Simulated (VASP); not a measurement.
Runs of VASP 6.6.1 on Sn. The structure is that of space group Fd-3m (No. 227), or close to it. The cells are those of the table. This isn't the form of Sn at room conditions, which is tetragonal (white tin).

```tsv
task	level	potentials or basis	cell	k mesh	cutoff (eV)	grid for exact exchange (PRECFOCK)	second try	share of exact exchange	gap on the mesh (eV)	pressure (GPa)	relaxed volume (Å³/atom)
relaxation of cell and atoms	r2SCAN	VASP PAW PBE potentials, release 64 (Sn_d)	relaxed from a = 4.573 Å, angles 60.0°, 2 atoms	7 × 7 × 7	600	-	-	-	none	0.0	(a)
single point	PBEsol	VASP PAW PBE potentials, release 64 (Sn_d)	a = 4.626 Å, angles 60.0°, 2 atoms	7 × 7 × 7	520	-	-	-	none	-0.1	-
relaxation of cell and atoms	LDA	VASP PAW LDA potentials, release 64 (Sn_d)	relaxed from a = 4.573 Å, angles 60.0°, 2 atoms	7 × 7 × 7	600	-	-	-	none	0.0	(b)
single point	r2SCAN0	VASP PAW PBE potentials, release 64 (Sn_d)	a = 4.603 Å, angles 60.0°, 2 atoms	4 × 4 × 4	500	Normal	timeout	0.25	0.71	-0.2	-
single point	B3LYP5	VASP PAW PBE potentials, release 64 (Sn_d)	a = 4.603 Å, angles 60.0°, 2 atoms	4 × 4 × 4	520	Normal	-	0.2	none	3.8	-
```

Alike in all rows: no spin polarisation; smearing fermi-dirac 0.05 eV.

**Question.** Estimate the missing entries.

**Answer.** (a) 35.40; (b) 33.95.

Caveats: some runs use coarse meshes; spin-orbit coupling is left out, which moves the levels of the heavy elements; the PAW data sets were made with another functional, which shifts forces and pressure a little (at least some runs).

A k mesh can miss the band edges, and the runs leave out spin-orbit coupling on Sn.

A gap of «none» marks levels without a gap at the run's occupations.

Wall-clock times with 2 atoms in the input: PBEsol single point, 19 s on one MPI rank; LDA cell relaxation, 34 s on one MPI rank; r2SCAN cell relaxation, 3.8 min on one MPI rank; r2SCAN0 single point, 10 min on 8 MPI ranks; B3LYP5 single point, 13 min on one MPI rank. They ran on Intel Xeon Platinum 8259CL (Skylake/Cascade Lake) or Intel Xeon Platinum 8488C (Sapphire Rapids). Launch command of the longest: `mpirun -np 1 vasp_std > vasp.out`. Each time covers all that its run computed. The hosts were shared, so the times are rough.
